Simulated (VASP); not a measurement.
# Si (P6_3/mmc) in VASP: further runs, part 2 of 2

VASP 6.6.1. Earlier steps stand in the parts before.

## (5) Single point, r2SCAN (strain -0.040 along x and y, -0.080 along z)

The input, POSCAR:

```
Si
1.0
    3.6786320249      0.0000000000      0.0000000000
   -1.8393160125      3.1857887847      0.0000000000
    0.0000000000      0.0000000000      5.8344743312
Si
4
Direct
    0.3333333333      0.6666666667      0.0630908785
    0.6666666667      0.3333333333      0.5630908785
    0.3333333333      0.6666666667      0.4369091215
    0.6666666667      0.3333333333      0.9369091215
```

The input, INCAR.step1:

```
PREC = Accurate
ENCUT = 520
ISMEAR = 0
SIGMA = 0.05
LREAL = F
LASPH = T
NELM = 60
NBANDS = 16
GGA = PE
ALGO = Normal
EDIFF = 1E-4
LWAVE = T
LCHARG = F
```

The input, INCAR.step2:

```
PREC = Accurate
ENCUT = 520
EDIFF = 1E-6
ISMEAR = 0
SIGMA = 0.05
LREAL = F
LASPH = T
NELM = 60
ALGO = Normal
ISIF = 2
LWAVE = F
LCHARG = F
METAGGA = R2SCAN
LMIXTAU = T
NBANDS = 16
ISTART = 1
```

The input, KPOINTS:

```
regular mesh
0
Gamma
  12 12 4
```

Potentials or basis: VASP PAW PBE potentials, release 64 (Si).

Started as:

```bash
> cat potpaw_PBE.64/Si/POTCAR > POTCAR
> cp INCAR.step1 INCAR
> mpirun -np 1 vasp_std > vasp.out
> cp INCAR.step2 INCAR
> mpirun -np 1 vasp_std > vasp.out
```

OUTCAR:

```text
PREC = Accurate
   ENCUT = 520
   EDIFF = 1E-6
   ISMEAR = 0
   LREAL = F
   LASPH = T
   NELM = 60
   ISIF = 2
   METAGGA = R2SCAN
   ISTART = 1

 ion  position               nearest neighbor table
   1  0.333  0.667  0.063-   3 2.18   4 2.25   4 2.25   4 2.25
   2  0.667  0.333  0.563-   4 2.18   3 2.25   3 2.25   3 2.25
   3  0.333  0.667  0.437-   1 2.18   2 2.25   2 2.25   2 2.25
   4  0.667  0.333  0.937-   2 2.18   1 2.25   1 2.25   1 2.25

  LATTYP: Found a hexagonal cell.
 ALAT       =     3.6786320249
 C/A-ratio  =     1.5860445654

  Lattice vectors:

 A1 = (   3.6786320249,   0.0000000000,   0.0000000000)
 A2 = (  -1.8393160125,   3.1857887847,   0.0000000000)
 A3 = (   0.0000000000,   0.0000000000,   5.8344743312)

Analysis of symmetry for initial positions (statically):
=====================================================================
 Subroutine PRICEL returns:
 Original cell was already a primitive cell.

 Routine SETGRP: Setting up the symmetry group for a
 hexagonal supercell.

 Subroutine GETGRP returns: Found 24 space group operations
 (whereof 12 operations were pure point group operations)
 out of a pool of 24 trial point group operations.

The static configuration has the point symmetry D_3d.
 The point group associated with its full space group is D_6h.

Analysis of symmetry for dynamics (positions and initial velocities):
=====================================================================
 Subroutine PRICEL returns:
 Original cell was already a primitive cell.

 Routine SETGRP: Setting up the symmetry group for a
 hexagonal supercell.

 Subroutine GETGRP returns: Found 24 space group operations
 (whereof 12 operations were pure point group operations)
 out of a pool of 24 trial point group operations.

[... 118 lines left out ...]
   EMIN   =  10.00;   EMAX   =-10.00  energy-range for DOS
   EFERMI =   0.00;   METHOD = LEGACY
   ISMEAR =     0;   SIGMA  =   0.05  broadening in eV -4-tet -1-fermi 0-gaus
   EFERMI_NEDOS =   21; number of points for ismear=-14 and -15
   IALGO  =     38    algorithm
   IMIX   =      4    mixing-type and parameters
     AMIX     =   0.40;   BMIX     =  1.00
     AMIX_MAG =   1.60;   BMIX_MAG =  1.00
  volume/ion in A,a.u.               =      17.09       115.36
  Fermi-wavevector in a.u.,A,eV,Ry     =   1.008819  1.906391 13.846856  1.017715
  Thomas-Fermi vector in A             =   2.141709
   LORBIT       =      0    0 simple, 1 ext, 2 COOP (PROOUT), +10 PAW based schemes
   METAGGA = R2SCAN    functional components
   LHFCALC =     F    Hartree Fock is set to
   AEXX    =    0.0000 exact exchange contribution
   IVDW    =     0    specifies the selected vdW correction
   LEPSILON=     F    determine dielectric tensor
   LRPA    =     F    only Hartree local field effects (RPA)
 non-spin polarized calculation
 Gauss-broadening in eV      SIGMA  =   0.05
  energy-cutoff  :      520.00
  volume of cell :       68.38
 maximum number of plane-waves:      1882
 NGX is ok and might be reduce to    28
   NGX = 13   NGY = 13   NGZ = 21

 number of electron      15.9999999 magnetization

 Free energy of the ion-electron system (eV)
  ---------------------------------------------------
  ext. energy  EPLUGINS =         0.00000000
  ---------------------------------------------------
  free energy    TOTEN  =       -34.22116795 eV

  energy without entropy =      -34.22093803  energy(sigma->0) =      -34.22105299

 E-fermi :   7.8272     XC(G=0): -10.4946

 val. band max:        7.6665613891   @ k =   0.0833  -0.0000   0.0000
 cond. band min:       7.8283382666   @ k =   0.5000   0.0000   0.0000
 fundamental gap:      0.1617768775
 Fermi energy:         7.8271768517

 k-point     1 :       0.0000    0.0000    0.0000
  band No.  band energies     occupation
      1      -6.2916      2.00000
      2      -3.0895      2.00000
      3      -0.7284      2.00000
      4       5.6664      2.00000
      5       5.6664      2.00000
      6       7.4425      2.00000
[... 433 lines left out ...]
      3       0.1198      2.00000
      4       2.2192      2.00000
      5       2.6547      2.00000
      6       4.3929      2.00000
[... 8 lines left out ...]
     15      15.3434      0.00000
     16      16.0183      0.00000

 [... further k-points ...]
[... 5 lines left out ...]
  --------------------------------------------------------------------------------------
  -------------------------------------------------------------------------------------
  Total        7.2478034      7.2478034     14.3807024     -0.0000000      0.0000000      0.0000000
  in kB      169.8290302    169.8290302    336.9656424     -0.0000000      0.0000000      0.0000000
  external PRESSURE =     225.5412343 kB  Pullay stress =       0.0000000 kB

 VOLUME and BASIS-vectors are now :
 -----------------------------------------------------------------------------
  energy-cutoff  :      520.00
  volume of cell :       68.38
      direct lattice vectors                 reciprocal lattice vectors
     3.678632025  0.000000000  0.000000000     0.271840182  0.156947002  0.000000000
    -1.839316013  3.185788785  0.000000000     0.000000000  0.313894005  0.000000000
     0.000000000  0.000000000  5.834474331     0.000000000  0.000000000  0.171395047

 POSITION                                       TOTAL-FORCE (eV/Angst)
 -----------------------------------------------------------------------------------
     -0.00000      2.12386      0.36810         0.000000      0.000000     -0.854009
      1.83932      1.06193      3.28534        -0.000000      0.000000     -0.854009
     -0.00000      2.12386      2.54914         0.000000      0.000000      0.854009
      1.83932      1.06193      5.46637         0.000000     -0.000000      0.854009
 -----------------------------------------------------------------------------------
    total drift:                               -0.000000      0.000000     -0.000000

  FREE ENERGIE OF THE ION-ELECTRON SYSTEM (eV)
  ---------------------------------------------------
  free  energy   TOTEN  =       -34.2211679547 eV

  energy  without entropy=      -34.2209380324  energy(sigma->0) =      -34.22105299
```

OUTCAR.step1:

```text
PREC = Accurate
   ENCUT = 520
   ISMEAR = 0
   LREAL = F
[... 688 lines left out ...]
     -0.00000      2.12386      0.36810        -0.000000      0.000000     -0.861612
      1.83932      1.06193      3.28534         0.000000     -0.000000     -0.861612
     -0.00000      2.12386      2.54914        -0.000000      0.000000      0.861612
      1.83932      1.06193      5.46637         0.000000     -0.000000      0.861612
 -----------------------------------------------------------------------------------
    total drift:                               -0.000000      0.000000     -0.000000

  FREE ENERGIE OF THE ION-ELECTRON SYSTEM (eV)
  ---------------------------------------------------
  free  energy   TOTEN  =       -20.7426058391 eV

  energy  without entropy=      -20.7422000341  energy(sigma->0) =      -20.74240294
```

It took 2.7 min on 1 thread of AMD EPYC 9R45 (Zen 5), shared host; peak memory 0.17 GiB.

Results:

```
Free energy            : -34.2212 eV
Pressure               : 22.6 GPa
Largest force          : 0.854 eV/Å
Band gap on the k mesh : zero (bands 8 and 9 overlap by 0.02 eV)
```

Forces on the atoms (eV/Å):
```
Si   0.000  0.000 -0.854
Si   0.000  0.000 -0.854
Si   0.000  0.000  0.854
Si   0.000  0.000  0.854
```

Stress tensor (GPa, compression positive):
```
16.98  0.00  0.00
 0.00 16.98  0.00
 0.00  0.00 33.70
```

Levels at points of the mesh, in eV from the Fermi level:
```csv
k point,band 5,band 6,band 7,band 8,band 9,band 10,band 11,band 12
"(0.00, 0.00, 0.00)",-2.16,-0.38,0.02,0.02,1.30,1.75,1.75,3.36
"(0.50, 0.00, 0.00)",-5.81,-3.97,-3.86,-1.67,0.00,2.86,2.91,3.15
"(0.00, 0.00, 0.50)",-1.35,-1.35,-1.35,-1.35,2.23,2.23,2.98,2.98
"(0.50, 0.00, 0.50)",-3.11,-3.11,-2.79,-2.79,1.03,1.03,1.83,1.83
```

Caveat: the cell differs from its parent crystal (strain -0.040 along x and y, -0.080 along z); the cell stands under pressure; semilocal functionals underestimate gaps, so a narrow gap can read as zero; the PAW data sets were made with another functional, which shifts forces and pressure a little.

## (6) Single point, r2SCAN (strain -0.080 along x and y, +0.040 along z)

The input, POSCAR:

```
Si
1.0
    3.5253556905      0.0000000000      0.0000000000
   -1.7626778453      3.0530475854      0.0000000000
    0.0000000000      0.0000000000      6.5954927222
Si
4
Direct
    0.3333333333      0.6666666667      0.0630908785
    0.6666666667      0.3333333333      0.5630908785
    0.3333333333      0.6666666667      0.4369091215
    0.6666666667      0.3333333333      0.9369091215
```

The input, INCAR.step1:

```
SYSTEM = Si
ALGO = Normal ; EDIFF = 1E-4
ENCUT = 520 ; GGA = PE
ISMEAR = 0 ; LASPH = .TRUE.
LCHARG = .FALSE. ; LREAL = .FALSE.
LWAVE = .TRUE. ; NBANDS = 16
NELM = 100 ; PREC = Accurate
SIGMA = 0.05
```

The input, INCAR.step2:

```
SYSTEM = Si
ALGO = Normal ; EDIFF = 1E-6
ENCUT = 520 ; ISIF = 2
ISMEAR = 0 ; ISTART = 1
LASPH = .TRUE. ; LCHARG = .FALSE.
LMIXTAU = .TRUE. ; LREAL = .FALSE.
LWAVE = .FALSE. ; METAGGA = R2SCAN
NBANDS = 16 ; NELM = 100
PREC = Accurate ; SIGMA = 0.05
```

The input, KPOINTS:

```
k-points
0
G
  12 12 4
  0 0 0
```

Potentials or basis: VASP PAW PBE potentials, release 64 (Si).

Started as:

```bash
> cat potpaw_PBE.64/Si/POTCAR > POTCAR
> cp INCAR.step1 INCAR
> mpirun -np 1 vasp_std > vasp.out
> cp INCAR.step2 INCAR
> mpirun -np 1 vasp_std > vasp.out
```

OUTCAR:

```text
SYSTEM = Si
   EDIFF = 1E-6
   ENCUT = 520
   ISIF = 2
   ISMEAR = 0
   ISTART = 1
   LASPH = .TRUE.
   LREAL = .FALSE.
   METAGGA = R2SCAN
   NELM = 100
   PREC = Accurate

 ion  position               nearest neighbor table
   1  0.333  0.667  0.063-   4 2.20   4 2.20   4 2.20   3 2.47
   2  0.667  0.333  0.563-   3 2.20   3 2.20   3 2.20   4 2.47
   3  0.333  0.667  0.437-   2 2.20   2 2.20   2 2.20   1 2.47
   4  0.667  0.333  0.937-   1 2.20   1 2.20   1 2.20   2 2.47

  LATTYP: Found a hexagonal cell.
 ALAT       =     3.5253556905
 C/A-ratio  =     1.8708729845

  Lattice vectors:

 A1 = (   3.5253556905,   0.0000000000,   0.0000000000)
 A2 = (  -1.7626778453,   3.0530475854,   0.0000000000)
 A3 = (   0.0000000000,   0.0000000000,   6.5954927222)

Analysis of symmetry for initial positions (statically):
=====================================================================
 Subroutine PRICEL returns:
 Original cell was already a primitive cell.

 Routine SETGRP: Setting up the symmetry group for a
 hexagonal supercell.
[... 169 lines left out ...]
  ---------------------------------------------------
  free energy    TOTEN  =       -33.97877239 eV

  energy without entropy =      -33.97877237  energy(sigma->0) =      -33.97877238

 E-fermi :   7.6687     XC(G=0): -10.3444

 val. band max:        7.5155587112   @ k =   0.0000   0.0000   0.0000
 cond. band min:       7.8163121010   @ k =   0.0000   0.0000   0.0000
 fundamental gap:      0.3007533898
 Fermi energy:         7.6686605889

 k-point     1 :       0.0000    0.0000    0.0000
  band No.  band energies     occupation
      1      -6.4600      2.00000
      2      -4.5699      2.00000
      3      -0.7868      2.00000
      4       6.3584      2.00000
      5       6.3584      2.00000
      6       6.4219      2.00000
[... 433 lines left out ...]
      3       0.2764      2.00000
      4       1.8221      2.00000
      5       2.1109      2.00000
      6       4.7639      2.00000
[... 8 lines left out ...]
     15      15.5284      0.00000
     16      16.1027      0.00000

 [... further k-points ...]
[... 5 lines left out ...]
  --------------------------------------------------------------------------------------
  -------------------------------------------------------------------------------------
  Total       13.0013889     13.0013889     -2.1812377     -0.0000000     -0.0000000      0.0000000
  in kB      293.4381462    293.4381462    -49.2299977     -0.0000000     -0.0000000      0.0000000
  external PRESSURE =     179.2154316 kB  Pullay stress =       0.0000000 kB

 VOLUME and BASIS-vectors are now :
 -----------------------------------------------------------------------------
  energy-cutoff  :      520.00
  volume of cell :       70.99
      direct lattice vectors                 reciprocal lattice vectors
     3.525355691  0.000000000  0.000000000     0.283659321  0.163770785  0.000000000
    -1.762677845  3.053047585  0.000000000     0.000000000  0.327541570  0.000000000
     0.000000000  0.000000000  6.595492722     0.000000000  0.000000000  0.151618695

 POSITION                                       TOTAL-FORCE (eV/Angst)
 -----------------------------------------------------------------------------------
     -0.00000      2.03537      0.41612         0.000000      0.000000      1.691642
      1.76268      1.01768      3.71386        -0.000000      0.000000      1.691642
     -0.00000      2.03537      2.88163         0.000000      0.000000     -1.691642
      1.76268      1.01768      6.17938        -0.000000     -0.000000     -1.691642
 -----------------------------------------------------------------------------------
    total drift:                               -0.000000      0.000000     -0.000000

  FREE ENERGIE OF THE ION-ELECTRON SYSTEM (eV)
  ---------------------------------------------------
  free  energy   TOTEN  =       -33.9787723908 eV

  energy  without entropy=      -33.9787723745  energy(sigma->0) =      -33.97877238
```

OSZICAR.step1:

```text
N       E                     dE             d eps       ncg     rms          rms(c)
DAV:   1     0.266500950710E+02    0.26650E+02   -0.62214E+03  1824   0.836E+02
DAV:   2    -0.194944141949E+02   -0.46145E+02   -0.41967E+02  2552   0.123E+02
DAV:   3    -0.212096144023E+02   -0.17152E+01   -0.17061E+01  2408   0.225E+01
DAV:   4    -0.212271734504E+02   -0.17559E-01   -0.17556E-01  2376   0.294E+00
DAV:   5    -0.212274464062E+02   -0.27296E-03   -0.27295E-03  2424   0.344E-01    0.829E+00
DAV:   6    -0.207147773160E+02    0.51267E+00   -0.28487E-01  2168   0.275E+00    0.503E+00
DAV:   7    -0.205302661033E+02    0.18451E+00   -0.50421E-01  2280   0.365E+00    0.588E-01
DAV:   8    -0.205303880565E+02   -0.12195E-03   -0.59402E-02  2104   0.142E+00    0.289E-01
DAV:   9    -0.205306514172E+02   -0.26336E-03   -0.24451E-03  2352   0.313E-01    0.125E-01
DAV:  10    -0.205305368993E+02    0.11452E-03   -0.54370E-04  2224   0.139E-01    0.347E-02
DAV:  11    -0.205305435659E+02   -0.66666E-05   -0.13420E-04  1680   0.656E-02
   1 F= -.20530544E+02 E0= -.20530538E+02  d E =-.105789E-04
```

Run time: 2.9 min. Hardware: 1 thread of AMD EPYC 9R45 (Zen 5), shared host; peak memory 0.18 GiB.

Results:

* Free energy: -33.9788 eV
* Pressure: 17.9 GPa
* Largest force: 1.692 eV/Å
* Band gap on the k mesh: 0.30 eV

Forces in eV/Å, atoms in the order of the input:
```
Si   0.000  0.000  1.692
Si   0.000  0.000  1.692
Si   0.000  0.000 -1.692
Si   0.000  0.000 -1.692
```

Caveat: the cell differs from its parent crystal (strain -0.080 along x and y, +0.040 along z); the cell stands under pressure; the PAW data sets were made with another functional, which shifts forces and pressure a little.

## (7) The runs side by side

```tsv
cell	gap on the mesh (eV)	pressure (GPa)	largest force (eV/Å)
a = 3.525, b = 3.525, c = 5.834 Å, angles 90.0, 90.0, 120.0°, 4 atoms	none	39.8	0.16
a = 3.525, b = 3.525, c = 6.088 Å, angles 90.0, 90.0, 120.0°, 4 atoms	0.06	30.6	1.03
a = 3.525, b = 3.525, c = 6.342 Å, angles 90.0, 90.0, 120.0°, 4 atoms	0.22	23.5	1.51
a = 3.679, b = 3.679, c = 5.834 Å, angles 90.0, 90.0, 120.0°, 4 atoms	none	22.6	0.85
a = 3.525, b = 3.525, c = 6.595 Å, angles 90.0, 90.0, 120.0°, 4 atoms	0.30	17.9	1.69
```

Alike in all rows: task single point; level r2SCAN; potentials or basis VASP PAW PBE potentials, release 64 (Si); no spin polarisation; k mesh 12 × 12 × 4; cutoff (eV) 520; smearing gaussian 0.05 eV.

Caveats: the cell stands under pressure; the PAW data sets were made with another functional, which shifts forces and pressure a little; semilocal functionals underestimate gaps, so a narrow gap can read as zero (at least some runs).

Absolute energies hang on the potentials; compare differences alone.
